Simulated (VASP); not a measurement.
Set up this calculation in VASP 6.6.1, as the native input.

| Item | Value |
| --- | --- |
| Task | single point |
| Functional | PBE |
| Potentials or basis | VASP PAW PBE potentials, release 64 (Fe, O) |
| Cutoff | 520 eV |
| k mesh | 14 × 14 × 14 |
| Occupations | gaussian, width 0.05 eV |
| Spin | no spin polarisation |
| Dipole correction | no |
| Further INCAR settings | ALGO = Normal; EDIFF = 1e-07; NBANDS = 14 |

The structure of FeO (Wuestite) lies in POSCAR:

```
FeO
1.0
    0.0000000000      2.0451956301      2.0451956301
    2.0451956301      0.0000000000      2.0451956301
    2.0451956301      2.0451956301      0.0000000000
Fe O
1 1
Direct
    0.0000000000      0.0000000000      0.0000000000
    0.5000000000      0.5000000000      0.5000000000
```

The input as run:

INCAR

```
SYSTEM = FeO
PREC     = Accurate       ! precision mode
ENCUT    = 520            ! plane-wave cutoff, eV
EDIFF    = 1E-7           ! SCF threshold, eV
ISMEAR   = 0              ! smearing method
SIGMA    = 0.05           ! smearing width, eV
LREAL    = .FALSE.        ! projectors in reciprocal space
LASPH    = .TRUE.         ! aspherical terms in the spheres
NELM     = 60             ! most SCF steps
ALGO     = Normal         ! electronic algorithm
ISIF     = 2              ! what is computed and relaxed
LWAVE    = .FALSE.        ! write WAVECAR
LCHARG   = .TRUE.         ! write CHGCAR
GGA      = PE             ! functional
LELF     = .TRUE.         ! ELF
LVHAR    = .TRUE.       
NBANDS   = 14             ! bands
```

KPOINTS

```
Automatic mesh
0
G
  14 14 14
  0 0 0
```

Potentials or basis: VASP PAW PBE potentials, release 64 (Fe, O).

Launch:

```sh
$ cat potpaw_PBE.64/Fe/POTCAR potpaw_PBE.64/O/POTCAR > POTCAR
$ mpirun -np 1 vasp_std > vasp.out
```

It gave:

- Pressure: 1.2 GPa
- Band gap on the k mesh: zero (band 7 reaches 7.45 eV, above the bottom of band 8 at 6.35 eV)

Caveat: the run has no spin polarisation; semilocal functionals often make such compounds metallic where correlation or magnetic order opens a gap, which also shifts bond lengths.

It took 27 s on 1 thread of AMD EPYC 7R43 64-Core Processor (Zen 3) (shared host), peak memory 0.12 GiB.
